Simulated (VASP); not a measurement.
# Mg5Te3 (P4/mmm) in VASP: further runs, part 2 of 2

VASP 6.6.1.

## (4) Single point, PBE

This run uses another cell than the first one, of 46.03 Å³/atom.

Input file INCAR:

```
  PREC = Accurate
  ENCUT = 600
  EDIFF = 1E-6
  ISMEAR = 0
  SIGMA = 0.2
  LREAL = False
  LASPH = True
  NELM = 120
  ALGO = Normal
  ISIF = 2
  LWAVE = False
  LCHARG = False
  GGA = PE
  NBANDS = 24
  GGA_COMPAT = False
```

Input file KPOINTS:

```
regular mesh
0
Gamma
  3 3 3
```

Input file POSCAR:

```
Mg5Te3
1.0
    8.6854734590      0.0000000000      0.0000000000
    0.0000000000      8.6854734590      0.0000000000
    0.0000000000      0.0000000000      4.8817910672
Mg Te
5 3
Direct
    0.8259473932      0.5000000000      0.0000000000
    0.1740526068      0.5000000000      0.0000000000
    0.5000000000      0.8259473932      0.0000000000
    0.5000000000      0.1740526068      0.0000000000
    0.0000000000      0.0000000000      0.5000000000
    0.5000000000      0.5000000000      0.0000000000
    0.0000000000      0.5000000000      0.5000000000
    0.5000000000      0.0000000000      0.5000000000
```

Potentials or basis: VASP PAW PBE potentials, release 64 (Mg, Te).

Started as:

```sh
> cat potpaw_PBE.64/Mg/POTCAR potpaw_PBE.64/Te/POTCAR > POTCAR
> mpirun -np 1 vasp_std > vasp.out
```

OUTCAR:

```text
PREC = Accurate
   ENCUT = 600
   EDIFF = 1E-6
   ISMEAR = 0
   LREAL = False
   LASPH = True
   NELM = 120
   ISIF = 2
   GGA = PE

 ion  position               nearest neighbor table
   1  0.826  0.500  0.000-   6 2.83   7 2.87   7 2.87   2 3.02
   2  0.174  0.500  0.000-   6 2.83   7 2.87   7 2.87   1 3.02
   3  0.500  0.826  0.000-   6 2.83   8 2.87   8 2.87   4 3.02
   4  0.500  0.174  0.000-   6 2.83   8 2.87   8 2.87   3 3.02
[... 357 lines left out ...]
  -------------------------------------------------------------------------------------
  Total        0.0165371      0.0165371      0.0147872      0.0000000      0.0000000      0.0000000
  in kB        0.0719457      0.0719457      0.0643325      0.0000000      0.0000000      0.0000000
  external PRESSURE =       0.0694080 kB  Pullay stress =       0.0000000 kB

 VOLUME and BASIS-vectors are now :
 -----------------------------------------------------------------------------
  energy-cutoff  :      600.00
  volume of cell :      368.27
      direct lattice vectors                 reciprocal lattice vectors
     8.685473459  0.000000000  0.000000000     0.115134771  0.000000000  0.000000000
     0.000000000  8.685473459  0.000000000     0.000000000  0.115134771  0.000000000
     0.000000000  0.000000000  4.881791067     0.000000000  0.000000000  0.204842851

 POSITION                                       TOTAL-FORCE (eV/Angst)
 -----------------------------------------------------------------------------------
      7.17374      4.34274      0.00000        -0.016581      0.000000      0.000000
      1.51173      4.34274      0.00000         0.016581      0.000000      0.000000
      4.34274      7.17374      0.00000         0.000000     -0.016581      0.000000
      4.34274      1.51173      0.00000         0.000000      0.016581     -0.000000
      0.00000      0.00000      2.44090         0.000000      0.000000      0.000000
      4.34274      4.34274      0.00000         0.000000      0.000000      0.000000
      0.00000      4.34274      2.44090         0.000000      0.000000      0.000000
      4.34274      0.00000      2.44090         0.000000      0.000000      0.000000
 -----------------------------------------------------------------------------------
    total drift:                               -0.000000     -0.000000      0.000000

  FREE ENERGIE OF THE ION-ELECTRON SYSTEM (eV)
  ---------------------------------------------------
  free  energy   TOTEN  =       -17.3265556110 eV

  energy  without entropy=      -17.2680532281  energy(sigma->0) =      -17.29730442
```

OSZICAR:

```text
N       E                     dE             d eps       ncg     rms          rms(c)
DAV:   1     0.105981116719E+03    0.10598E+03   -0.89434E+03   288   0.935E+02
DAV:   2    -0.559080475176E+01   -0.11157E+03   -0.10426E+03   384   0.116E+02
DAV:   3    -0.181202375096E+02   -0.12529E+02   -0.12455E+02   368   0.413E+01
DAV:   4    -0.184997980809E+02   -0.37956E+00   -0.37946E+00   392   0.842E+00
DAV:   5    -0.185041282715E+02   -0.43302E-02   -0.43301E-02   432   0.105E+00    0.101E+01
DAV:   6    -0.175107302216E+02    0.99340E+00   -0.14121E+00   320   0.367E+00    0.693E+00
DAV:   7    -0.173456206239E+02    0.16511E+00   -0.13415E+00   392   0.350E+00    0.126E+00
DAV:   8    -0.173249598669E+02    0.20661E-01   -0.16227E-01   320   0.142E+00    0.146E+00
DAV:   9    -0.173261460060E+02   -0.11861E-02   -0.88303E-03   376   0.335E-01    0.158E+00
DAV:  10    -0.173378565141E+02   -0.11711E-01   -0.50383E-02   312   0.754E-01    0.233E+00
DAV:  11    -0.173273502167E+02    0.10506E-01   -0.20624E-02   312   0.485E-01    0.125E+00
DAV:  12    -0.173270742365E+02    0.27598E-03   -0.24204E-03   344   0.165E-01    0.831E-01
DAV:  13    -0.173267318586E+02    0.34238E-03   -0.30283E-04   360   0.559E-02    0.486E-01
DAV:  14    -0.173266087009E+02    0.12316E-03   -0.24788E-03   352   0.147E-01    0.193E-01
DAV:  15    -0.173265793552E+02    0.29346E-04   -0.20976E-04   312   0.584E-02    0.184E-01
DAV:  16    -0.173265592889E+02    0.20066E-04   -0.64107E-05   352   0.260E-02    0.514E-02
DAV:  17    -0.173265558208E+02    0.34681E-05   -0.21374E-05   368   0.144E-02    0.175E-02
DAV:  18    -0.173265556110E+02    0.20983E-06   -0.68443E-07   200   0.369E-03
   1 F= -.17326556E+02 E0= -.17297304E+02  d E =-.585024E-01
```

stdout:

```text
POSCAR found type information on POSCAR MgTe
 POSCAR found :  2 types and       8 ions
 scaLAPACK will be used
 LDA part: xc-table for (Slater+PW92), standard interpolation
 POSCAR, INCAR and KPOINTS ok, starting setup
 FFT: planning ... GRIDC
 FFT: planning ... GRID_SOFT
 FFT: planning ... GRID
 WAVECAR not read
 entering main loop
```

Wall time 2.9 min (1 thread of Intel Xeon 8481C, shared host); peak memory 0.47 GiB.

Results:

```
Free energy            : -17.3266 eV
Pressure               : 0.0 GPa
Largest force          : 0.017 eV/Å
Band gap on the k mesh : zero (bands 14 and 15 overlap by 1.66 eV)
```

Forces on the atoms (eV/Å):
```
Mg  -0.017  0.000  0.000
Mg   0.017  0.000  0.000
Mg   0.000 -0.017  0.000
Mg   0.000  0.017  0.000
Mg   0.000  0.000  0.000
Te   0.000  0.000  0.000
Te   0.000  0.000  0.000
Te   0.000  0.000  0.000
```

Caveat: the k points lie up to 0.43 Å⁻¹ apart, too coarse for converged energies and pressures of a metal; spin-orbit coupling is left out, which moves the levels of the heavy elements.

## (5) Summary

```tsv
cell	k mesh	smearing	gap on the mesh (eV)	pressure (GPa)	largest force (eV/Å)
a = 3.868, b = 3.868, c = 13.613 Å, 8 atoms, atomic positions A	4 × 4 × 2	gaussian 0.1 eV	none	-0.1	0.04
a = 5.784, b = 5.784, c = 8.286 Å, 8 atoms, atomic positions B	3 × 3 × 3	gaussian 0.2 eV	none	0.1	-
a = 8.685, b = 8.685, c = 4.882 Å, 8 atoms, atomic positions C	3 × 3 × 3	gaussian 0.2 eV	none	0.0	0.02
```

Alike in all rows: task single point; level PBE; potentials or basis VASP PAW PBE potentials, release 64 (Mg, Te); no spin polarisation; cutoff (eV) 600.

Caveats: all runs use coarse meshes; spin-orbit coupling is left out, which moves the levels of the heavy elements.

Total energies depend on the potentials used, so only differences within one code and one set of settings carry meaning.
